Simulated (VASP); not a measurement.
# Cl in VASP: a series of runs

The runs below take Cl through single point, with PBE.

Program: VASP 6.6.1. These are calculated values, not measurements. Logs are shortened: lines on timing, memory, paths and dates and some standing lists are left out, and cuts for length are marked.

**1. The cell of the first run**

The cell holds a disordered packing, 16 atoms: a = 8.434 Å, b = 8.434 Å, c = 8.434 Å, α = 90.00°, β = 90.00°, γ = 90.00°.

**2. Single point, PBE**

INCAR reads:

```
ALGO = Normal ; EDIFF = 1E-7
ENCUT = 520 ; GGA = PE
ISIF = 2 ; ISMEAR = -1
LASPH = T ; LCHARG = F
LREAL = Auto ; LWAVE = F
NBANDS = 70 ; NELM = 80
PREC = Accurate ; SIGMA = 0.02
```

KPOINTS reads:

```
k-points
0
Gamma
  1 1 1
```

POSCAR reads:

```
Cl
1.0
    8.4343270000      0.0000000000      0.0000000000
    0.0000000000      8.4343270000      0.0000000000
    0.0000000000      0.0000000000      8.4343270000
Cl
16
Direct
    0.4797300366      0.8662694724      0.8277720321
    0.4309887440      0.8785170411      0.5871482099
    0.0957159949      0.3587482439      0.0624353312
    0.0151997901      0.1437933341      0.1273012061
    0.6111216698      1.0405928060      0.1810814307
    0.5293842650      0.8161765604      0.1940759470
    0.5041658925      0.4761968560      0.1540846116
    0.5198399351      0.4707903784      0.4116392452
   -0.0815477038      0.4847926811      0.4562545417
    0.0548710051      0.6726440651      0.4073116919
    1.0385179517      0.8357868980      0.8500381832
    1.1395337174      0.6120227494      0.8449636823
    0.4892862228      0.2351580630      0.8073791780
    0.5161881914      0.4766355395      0.8036681528
    0.8998346875      0.1314153459      0.8064780984
    0.7862749452      0.0968423444      0.6009489554
```

Potentials or basis: VASP PAW PBE potentials, release 64 (Cl).

The run is started by

```bash
cat potpaw_PBE.64/Cl/POTCAR > POTCAR
mpirun -np 1 vasp_gam > vasp.out
```

OUTCAR:

```text
EDIFF = 1E-7
   ENCUT = 520
   GGA = PE
   ISIF = 2
   ISMEAR = -1
   LASPH = T
   LREAL = Auto
   NELM = 80
   PREC = Accurate

 ion  position               nearest neighbor table
   1  0.480  0.866  0.828-   2 2.07
   2  0.431  0.879  0.587-   1 2.07
   3  0.096  0.359  0.062-   4 2.01
   4  0.015  0.144  0.127-   3 2.01
   5  0.611  0.041  0.181-   6 2.02
   6  0.529  0.816  0.194-   5 2.02
   7  0.504  0.476  0.154-   8 2.18
   8  0.520  0.471  0.412-   7 2.18
   9  0.918  0.485  0.456-  10 2.00
  10  0.055  0.673  0.407-   9 2.00
  11  0.039  0.836  0.850-  12 2.07
  12  0.140  0.612  0.845-  11 2.07
  13  0.489  0.235  0.807-  14 2.05
  14  0.516  0.477  0.804-  13 2.05
  15  0.900  0.131  0.806-  16 2.00
  16  0.786  0.097  0.601-  15 2.00

  LATTYP: Found a simple cubic cell.
 ALAT       =     8.4343270000

  Lattice vectors:

 A1 = (   8.4343270000,   0.0000000000,   0.0000000000)
 A2 = (   0.0000000000,   8.4343270000,   0.0000000000)
 A3 = (   0.0000000000,   0.0000000000,   8.4343270000)

Analysis of symmetry for initial positions (statically):
=====================================================================
 Subroutine PRICEL returns:
 Original cell was already a primitive cell.

 Routine SETGRP: Setting up the symmetry group for a
 simple cubic supercell.

 Subroutine GETGRP returns: Found  1 space group operations
 (whereof  1 operations were pure point group operations)
 out of a pool of 48 trial point group operations.

The static configuration has the point symmetry C_1 .

Analysis of symmetry for dynamics (positions and initial velocities):
=====================================================================
 Subroutine PRICEL returns:
 Original cell was already a primitive cell.

 Routine SETGRP: Setting up the symmetry group for a
 simple cubic supercell.

 Subroutine GETGRP returns: Found  1 space group operations
 (whereof  1 operations were pure point group operations)
 out of a pool of 48 trial point group operations.

The dynamic configuration has the point symmetry C_1 .

 Subroutine INISYM returns: Found  1 space group operations
 (whereof  1 operations are pure point group operations),
 and found     1 'primitive' translations

----------------------------------------------------------------------------------------

                                     Primitive cell

  volume of cell :     600.0001

  direct lattice vectors                    reciprocal lattice vectors
     8.434327000  0.000000000  0.000000000     0.118563105  0.000000000  0.000000000
     0.000000000  8.434327000  0.000000000     0.000000000  0.118563105  0.000000000
     0.000000000  0.000000000  8.434327000     0.000000000  0.000000000  0.118563105

  length of vectors
     8.434327000  8.434327000  8.434327000     0.118563105  0.118563105  0.118563105

  position of ions in fractional coordinates (direct lattice)
     0.479730037  0.866269472  0.827772032
     0.430988744  0.878517041  0.587148210
     0.095715995  0.358748244  0.062435331
     0.015199790  0.143793334  0.127301206
     0.611121670  0.040592806  0.181081431
     0.529384265  0.816176560  0.194075947
     0.504165892  0.476196856  0.154084612
     0.519839935  0.470790378  0.411639245
     0.918452296  0.484792681  0.456254542
     0.054871005  0.672644065  0.407311692
     0.038517952  0.835786898  0.850038183
     0.139533717  0.612022749  0.844963682
     0.489286223  0.235158063  0.807379178
     0.516188191  0.476635540  0.803668153
     0.899834687  0.131415346  0.806478098
     0.786274945  0.096842344  0.600948955

  ion indices of the primitive-cell ions
   primitive index   ion index
                 1           1
                 2           2
                 3           3
                 4           4
                 5           5
                 6           6
                 7           7
                 8           8
                 9           9
                10          10
                11          11
                12          12
                13          13
                14          14
                15          15
                16          16

----------------------------------------------------------------------------------------

 KPOINTS: k-points

Automatic generation of k-mesh.
 Grid dimensions read from file:
 generate k-points for:    1    1    1

 Generating k-lattice:

  Cartesian coordinates                     Fractional coordinates (reciprocal lattice)
     0.118563105  0.000000000  0.000000000     1.000000000  0.000000000  0.000000000
     0.000000000  0.118563105  0.000000000     0.000000000  1.000000000  0.000000000
     0.000000000  0.000000000  0.118563105     0.000000000  0.000000000  1.000000000

  Length of vectors
     0.118563105  0.118563105  0.118563105

  Shift w.r.t. Gamma in fractional coordinates (k-lattice)
     0.000000000  0.000000000  0.000000000

 Subroutine IBZKPT returns following result:
 ===========================================

 Found      1 irreducible k-points:

 Following reciprocal coordinates:
            Coordinates               Weight
  0.000000  0.000000  0.000000      1.000000
   k-points           NKPTS =      1   k-points in BZ     NKDIM =      1   number of bands    NBANDS=     70
   number of dos      NEDOS =    301   number of ions     NIONS =     16
   total plane-waves  NPLWV = 262144
   dimension x,y,z NGX =    64 NGY =   64 NGZ =   64
   dimension x,y,z NGXF=   128 NGYF=  128 NGZF=  128
   ions per type =              16
   NGX,Y,Z   is equivalent  to a cutoff of  12.61, 12.61, 12.61 a.u.
   NGXF,Y,Z  is equivalent  to a cutoff of  25.23, 25.23, 25.23 a.u.
 SYSTEM =  unknown system
   PREC   = accura    normal or accurate (medium, high low for compatibility)
   ISTART =      0    job   : 0-new  1-cont  2-samecut
   ICHARG =      2    charge: 1-file 2-atom 10-const
   ISPIN  =      1    spin polarized calculation?
   LNONCOLLINEAR =      F non collinear calculations
   LSORBIT =      F    spin-orbit coupling
   LASPH  =      T    aspherical Exc in radial PAW
   ENCUT  =  520.0 eV  38.22 Ry    6.18 a.u.  15.68 15.68 15.68*2*pi/ulx,y,z
   NELM   =     80;   NELMIN=  2; NELMDL= -5     # of ELM steps
   EDIFF  = 0.1E-06   stopping-criterion for ELM
   LREAL  =      T    real-space projection
   EDIFFG = 0.1E-05   stopping-criterion for IOM
   NSW    =      0    number of steps for IOM
   IBRION =     -1    ionic relax: 0-MD 1-quasi-New 2-CG
   NFREE  =      0    steps in history (QN), initial steepest desc. (CG)
   ISIF   =      2    stress and relaxation
   ISYM   =      2    0-nonsym 1-usesym 2-fastsym
   POTIM  = 0.5000    time-step for ionic-motion
   TEBEG  =    0.0;   TEEND  =   0.0 temperature during run
   PSTRESS=    0.0 pullay stress
   NELECT =     112.0000    total number of electrons
   NUPDOWN=      -1.0000    fix difference up-down
   EMIN   =  10.00;   EMAX   =-10.00  energy-range for DOS
   EFERMI =   0.00;   METHOD = LEGACY
   ISMEAR =    -1;   SIGMA  =   0.02  broadening in eV -4-tet -1-fermi 0-gaus
   EFERMI_NEDOS =   21; number of points for ismear=-14 and -15
   IALGO  =     38    algorithm
   IMIX   =      4    mixing-type and parameters
     AMIX     =   0.40;   BMIX     =  1.00
     AMIX_MAG =   1.60;   BMIX_MAG =  1.00
  volume/ion in A,a.u.               =      37.50       253.06
  Fermi-wavevector in a.u.,A,eV,Ry     =   0.935615  1.768056 11.910200  0.875375
  Thomas-Fermi vector in A             =   2.062540
   LORBIT       =      0    0 simple, 1 ext, 2 COOP (PROOUT), +10 PAW based schemes
   GGA     = PE    functional components
   LHFCALC =     F    Hartree Fock is set to
   AEXX    =    0.0000 exact exchange contribution
   IVDW    =     0    specifies the selected vdW correction
   LEPSILON=     F    determine dielectric tensor
   LRPA    =     F    only Hartree local field effects (RPA)
 non-spin polarized calculation
  energy-cutoff  :      520.00
  volume of cell :      600.00
 maximum number of plane-waves:      8068
 NGX is ok and might be reduce to    64

 number of electron     111.9999989 magnetization

 Free energy of the ion-electron system (eV)
  ---------------------------------------------------
  ext. energy  EPLUGINS =         0.00000000
  ---------------------------------------------------
  free energy    TOTEN  =       -29.39967569 eV

  energy without entropy =      -29.39967569  energy(sigma->0) =      -29.39967569

 E-fermi :  -1.5133     XC(G=0):  -6.5309

 val. band max:       -2.0007424329   @ k =   0.0000   0.0000   0.0000
 cond. band min:      -0.0040237802   @ k =   0.0000   0.0000   0.0000
 fundamental gap:      1.9967186528
 Fermi energy:        -1.5132750775

 k-point     1 :       0.0000    0.0000    0.0000
  band No.  band energies     occupation
      1     -18.7820      2.00000
      2     -18.6726      2.00000
      3     -18.6205      2.00000
      4     -18.4628      2.00000
      5     -18.3403      2.00000
      6     -18.2749      2.00000
      7     -17.8932      2.00000
      8     -17.5241      2.00000
      9     -14.9119      2.00000
     10     -14.8361      2.00000
     11     -14.8187      2.00000
     12     -14.7491      2.00000
     13     -14.5561      2.00000
     14     -14.3851      2.00000
     15     -14.1716      2.00000
     16     -14.1068      2.00000
     17      -7.5679      2.00000
     18      -7.3198      2.00000
     19      -7.2043      2.00000
     20      -7.1905      2.00000
     21      -7.1051      2.00000
     22      -6.7872      2.00000
     23      -6.5937      2.00000
     24      -6.5738      2.00000
     25      -5.6632      2.00000
     26      -5.4239      2.00000
     27      -5.3323      2.00000
     28      -5.3008      2.00000
     29      -5.2177      2.00000
     30      -5.1097      2.00000
     31      -5.0864      2.00000
     32      -5.0080      2.00000
     33      -4.9527      2.00000
     34      -4.9056      2.00000
     35      -4.9025      2.00000
     36      -4.7046      2.00000
     37      -4.4912      2.00000
     38      -4.3772      2.00000
     39      -4.3540      2.00000
     40      -4.2892      2.00000
     41      -3.4747      2.00000
     42      -2.9389      2.00000
     43      -2.7988      2.00000
     44      -2.7636      2.00000
     45      -2.7419      2.00000
     46      -2.6851      2.00000
     47      -2.6346      2.00000
     48      -2.5998      2.00000
     49      -2.4657      2.00000
     50      -2.4233      2.00000
     51      -2.3723      2.00000
     52      -2.2234      2.00000
     53      -2.1512      2.00000
     54      -2.1002      2.00000
     55      -2.0517      2.00000
     56      -2.0007      2.00000
     57      -0.0040      0.00000
     58       0.1378      0.00000
     59       0.3683      0.00000
     60       0.4010      0.00000
     61       0.7257      0.00000
     62       0.7926      0.00000
     63       0.9553      0.00000
     64       1.2066      0.00000
     65       4.0226      0.00000
     66       5.6014      0.00000
     67       5.6813      0.00000
     68       5.8983      0.00000
 [bands above 68 left out]

------------------------ aborting loop because EDIFF is reached ----------------------------------------

  FORCE on cell =-STRESS in cart. coord.  units (eV):
  Direction    XX          YY          ZZ          XY          YZ          ZX
  --------------------------------------------------------------------------------------
  -------------------------------------------------------------------------------------
  Total        2.7656589     -1.2091239     -6.0735626      1.1680836      0.6439524     -0.1612361
  in kB        7.3851259     -3.2287177    -16.2182051      3.1191280      1.7195429     -0.4305479
  external PRESSURE =      -4.0205990 kB  Pullay stress =       0.0000000 kB

 VOLUME and BASIS-vectors are now :
 -----------------------------------------------------------------------------
  energy-cutoff  :      520.00
  volume of cell :      600.00
      direct lattice vectors                 reciprocal lattice vectors
     8.434327000  0.000000000  0.000000000     0.118563105  0.000000000  0.000000000
     0.000000000  8.434327000  0.000000000     0.000000000  0.118563105  0.000000000
     0.000000000  0.000000000  8.434327000     0.000000000  0.000000000  0.118563105

 POSITION                                       TOTAL-FORCE (eV/Angst)
 -----------------------------------------------------------------------------------
      4.04620      7.30640      6.98170        -0.018105     -0.012301     -0.736443
      3.63510      7.40970      4.95220         0.226698     -0.173195      0.529597
      0.80730      3.02580      0.52660        -0.022268      0.249318      0.060253
      0.12820      1.21280      1.07370         0.074726     -0.164966      0.184726
      5.15440      0.34237      1.52730        -0.069900      0.395866      0.212491
      4.46500      6.88390      1.63690        -0.108651      0.033657     -0.247432
      4.25230      4.01640      1.29960         0.288904     -0.119192      1.190554
      4.38450      3.97080      3.47190        -0.269138     -0.052341     -0.948756
      7.74653      4.08890      3.84820         0.136565      0.117796     -0.022078
      0.46280      5.67330      3.43540        -0.029921     -0.111379      0.008171
      0.32487      7.04930      7.16950         0.225483     -0.636526     -0.013980
      1.17687      5.16200      7.12670        -0.297931      0.605536      0.021261
      4.12680      1.98340      6.80970        -0.180618      0.091552      0.166393
      4.35370      4.02010      6.77840        -0.084068     -0.129670     -0.016115
      7.58950      1.10840      6.80210        -0.146861     -0.102923     -0.022000
      6.63170      0.81680      5.06860         0.275088      0.008768     -0.366641
 -----------------------------------------------------------------------------------
    total drift:                                0.001189      0.002537     -0.002254

  FREE ENERGIE OF THE ION-ELECTRON SYSTEM (eV)
  ---------------------------------------------------
  free  energy   TOTEN  =       -29.3996756922 eV

  energy  without entropy=      -29.3996756922  energy(sigma->0) =      -29.39967569
```

Wall time 2.7 min (1 thread of Intel Xeon 8259CL, shared host); peak memory 0.49 GiB.

Results:

* Free energy: -29.3997 eV
* Pressure: -0.4 GPa
* Largest force: 1.231 eV/Å

Forces on the atoms (eV/Å):
```
Cl  -0.018 -0.012 -0.736
Cl   0.227 -0.173  0.530
Cl  -0.022  0.249  0.060
Cl   0.075 -0.165  0.185
Cl  -0.070  0.396  0.212
Cl  -0.109  0.034 -0.247
Cl   0.289 -0.119  1.191
Cl  -0.269 -0.052 -0.949
Cl   0.137  0.118 -0.022
Cl  -0.030 -0.111  0.008
Cl   0.225 -0.637 -0.014
Cl  -0.298  0.606  0.021
Cl  -0.181  0.092  0.166
Cl  -0.084 -0.130 -0.016
Cl  -0.147 -0.103 -0.022
Cl   0.275  0.009 -0.367
```

Caveat: the k points lie up to 0.74 Å⁻¹ apart.

**3. Single point, PBE**

INCAR reads:

```
SYSTEM = Cl
  ALGO = Normal
  EDIFF = 1E-6
  ENCUT = 520
  GGA = PE
  ISIF = 2
  ISMEAR = -1
  LASPH = .True.
  LCHARG = .False.
  LREAL = Auto
  LWAVE = .False.
  NBANDS = 70
  NELM = 100
  PREC = Accurate
  SIGMA = 0.02
```

KPOINTS reads:

```
k-points
0
Gamma
  1 1 1
  0 0 0
```

POSCAR reads:

```
Cl
1.0
    8.4343270000      0.0000000000      0.0000000000
    0.0000000000      8.4343270000      0.0000000000
    0.0000000000      0.0000000000      8.4343270000
Cl
16
Direct
    0.4840575899      0.8949498875      0.8162002730
    0.4399639710      0.8456987736      0.5833897595
    0.0791645854      0.3611076497      0.0402877432
    0.0120934367      0.1525432912      0.1298147440
    0.5599379773      1.0697119047      0.2344703970
    0.5185238846      0.8318031777      0.1978818227
    0.5193301137      0.4759241609      0.1827294578
    0.4955819237      0.4516187243      0.4292221537
   -0.0735209816      0.5256732398      0.4567525068
    0.0736276884      0.6999610046      0.3893256688
    1.0187653384      0.7952146034      0.8052331858
    1.1599621404      0.6070786679      0.8150264983
    0.4922265878      0.2555983423      0.8266456826
    0.5268707272      0.4897011937      0.8067507935
    0.9081578175      0.1053314627      0.7790307395
    0.8245826845      0.1356954740      0.5537371269
```

Potentials or basis: VASP PAW PBE potentials, release 64 (Cl).

The run is started by

```bash
cat potpaw_PBE.64/Cl/POTCAR > POTCAR
mpirun -np 1 vasp_gam > vasp.out
```

Run time: 2.1 min. Hardware: 1 thread of Intel Xeon 8259CL, shared host; peak memory 0.52 GiB.

It converged, with:

| Quantity | Value |
| --- | --- |
| Free energy | -29.6670 eV |
| Pressure | -0.3 GPa |
| Largest force | 0.765 eV/Å |

Forces on the atoms (eV/Å):
```
Cl   0.029 -0.298 -0.162
Cl   0.212  0.270  0.126
Cl   0.087  0.380 -0.116
Cl  -0.173 -0.409  0.131
Cl  -0.186 -0.170 -0.246
Cl   0.031  0.340  0.168
Cl  -0.051 -0.118  0.661
Cl   0.166  0.254 -0.566
Cl   0.122  0.134 -0.103
Cl  -0.141 -0.148 -0.037
Cl  -0.179  0.350  0.048
Cl   0.204 -0.450  0.120
Cl  -0.076 -0.753 -0.110
Cl   0.042  0.484  0.139
Cl  -0.335  0.247 -0.431
Cl   0.249 -0.112  0.377
```

Stress tensor (GPa, compression positive):
```
 0.47 -0.17 -0.04
-0.17  0.10 -0.05
-0.04 -0.05 -1.34
```

Levels at points of the mesh, in eV from the Fermi level:
| k point | band 52 | band 53 | band 54 | band 55 | band 56 | band 57 | band 58 | band 59 | band 60 | band 61 |
| --- | --- | --- | --- | --- | --- | --- | --- | --- | --- | --- |
| (0.00, 0.00, 0.00) | -0.80 | -0.71 | -0.62 | -0.60 | -0.48 | 1.66 | 1.85 | 1.88 | 2.06 | 2.25 |

Caveat: the k points lie up to 0.74 Å⁻¹ apart.

(Continued in part 2 of 2.)
